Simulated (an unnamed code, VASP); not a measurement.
**Sn2Te in VASP and in the unnamed code**

```
Sn Te
1.0
     4.50000    0.00000    0.00000
     0.00000    4.50000    0.00000
     0.00000    0.00000    8.53000
Sn Te
4 2
Direct
  0.50000 0.00000 0.71000
  0.50000 0.50000 0.00000
  0.00000 0.00000 0.00000
  0.00000 0.50000 0.29000
  0.00000 0.50000 0.70000
  0.50000 0.00000 0.30000
```

Alike in both runs: task relaxation of cell and atoms; functional PBE; k mesh 4 × 4 × 2; occupations gaussian, width 0.2 eV; no spin polarisation.

```csv
,VASP,unnamed code
version,VASP 6.6.1,unnamed code
potentials or method,"VASP PAW PBE potentials, release 64 (Sn_d, Te)","scalar-relativistic, plane waves, PAW"
plane-wave cutoff (eV),600,420
valence electrons in the cell,68,88
```

VASP gave:

- gap on the k mesh at the Fermi level, each at its own relaxed structure (eV): none
- relaxed volume (Å³/atom): 30.50
- relaxed length of the cell vector where the two differ most in proportion (Å): 8.801

Question: Which values does the unnamed code return?

Answer: gap on the k mesh at the Fermi level, each at its own relaxed structure (eV): none; relaxed volume (Å³/atom): 30.17; relaxed length of the cell vector where the two differ most in proportion (Å): 8.720.

A gap of «none» marks a metal or a gap that the smearing closes. VASP's potentials hold 68 valence electrons a cell and the unnamed code's 88, so a difference there can come from the potentials and not from the codes.

The k mesh is coarse, so the values compare programs but aren't converged. Neither program's run includes spin-orbit coupling.

Run times:

- unnamed code: 24 s of wall time on 1 thread of an Intel Xeon 6975P-C (Granite Rapids), started by `dft run input.yaml --threads 1 --pin off --max-ram 2560MiB --backend cpu --events-out ev --progress --plain --runs-dir out`.

Each time is that of a single run on a host shared with other jobs, which can slow it. The unnamed code's time covers its whole relaxation, of 5 steps. The unnamed code was a development build.
